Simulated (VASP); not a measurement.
## CuI: single point with r2SCAN

The system is CuI.

```xyz
2
Lattice="0.0000 2.9700 2.9700 2.9700 0.0000 2.9700 2.9700 2.9700 0.0000" Properties=species:S:1:pos:R:3 pbc="T T T"
Cu    1.4850    1.4850    1.4850
I     0.0000    0.0000    0.0000
```

* Program: VASP 6.6.1
* Task: single point
* Functional: r2SCAN
* Potentials or basis: VASP PAW PBE potentials, release 64 (Cu, I)
* Cutoff: 520 eV
* k mesh: 8 × 8 × 8
* Occupations: fermi-dirac, width 0.02 eV
* Spin: no spin polarisation
* Dipole correction: no
* Further INCAR settings: ALGO = Normal; EDIFF = 1e-06; NBANDS = 16

| Property | Result |
| --- | --- |
| Pressure | 2.0 GPa |
| Band gap on the k mesh | 1.80 eV |

Levels at points of the mesh, in eV from the valence-band top:
```csv
k point,band 6,band 7,band 8,band 9,band 10,band 11,band 12,band 13
"(0.00, 0.00, 0.00)",-2.11,0.00,0.00,0.00,1.80,5.17,5.17,5.17
"(0.50, 0.00, 0.00)",-2.08,-2.03,-0.82,-0.82,2.60,5.70,5.70,7.82
"(0.50, 0.50, 0.00)",-2.02,-2.01,-1.73,-1.73,2.82,3.14,10.27,10.74
```

Run time: 50 s on 1 thread of Intel Xeon 8481C, with other jobs on the host, peak memory 0.2 GiB.

Caveat: the PAW data sets were made with another functional, which shifts forces and pressure a little; spin-orbit coupling is left out, which moves the levels of the heavy elements. r2SCAN opens gaps a little over a GGA but as a rule still falls short of measured ones.
